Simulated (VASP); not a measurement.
Wanted: the native input for a VASP 6.6.1 run.

```
Task                   : single point
Functional             : PBEsol
Potentials or basis    : VASP PAW PBE potentials, release 64 (Ti_sv, O_h)
Cutoff                 : 1000 eV
k mesh                 : 12 × 12 × 1
Occupations            : gaussian, width 0.1 eV
Spin                   : no spin polarisation
Dipole correction      : yes
Further INCAR settings : ALGO = Normal; EDIFF = 1e-06; NBANDS = 35; NELMDL = -8
```

The structure of Ti4O lies in POSCAR:

```
Ti4O
1.0
    2.8679135956      0.0000000000      0.0000000000
   -1.4339567978      2.4836860297      0.0000000000
    0.0000000000      0.0000000000     26.0249249357
Ti O
4 1
Direct
    0.6666666667      0.3333333333      0.3266099719
    0.3333333333      0.6666666667      0.4165868556
    0.0000000000      0.0000000000      0.5057288986
    0.6666666667      0.3333333333      0.6003799191
    0.3333333333      0.6666666667      0.6348564679
```

These files were run (other wordings do the same):

INCAR

```
SYSTEM = Ti4O
PREC = Accurate
ENCUT = 1000
EDIFF = 1E-6
ISMEAR = 0
SIGMA = 0.1
LREAL = .False.
LASPH = .True.
NELM = 120
ALGO = Normal
ISIF = 2
LWAVE = .False.
LCHARG = .False.
LDIPOL = .True.
IDIPOL = 3
DIPOL = 0.5 0.5 0.497
GGA = PS
NBANDS = 35
GGA_COMPAT = .False.
NELMDL = -8
```

KPOINTS

```
Automatic mesh
0
Gamma
  12 12 1
  0 0 0
```

Potentials or basis: VASP PAW PBE potentials, release 64 (Ti_sv, O_h).

Run with:

```console
$ cat potpaw_PBE.64/Ti_sv/POTCAR potpaw_PBE.64/O_h/POTCAR > POTCAR
$ mpirun -np 1 vasp_std > vasp.out
```

It gave:

The largest force is 0.489 eV/Å. The band gap on the k mesh is zero (bands 27 and 28 overlap by 0.96 eV).

Caveat: the PAW data sets were made with another functional, which shifts forces and pressure a little.

Wall time 10 min on 1 thread of Intel(R) Xeon(R) 6975P-C (Granite Rapids) (shared host), peak memory 0.67 GiB.
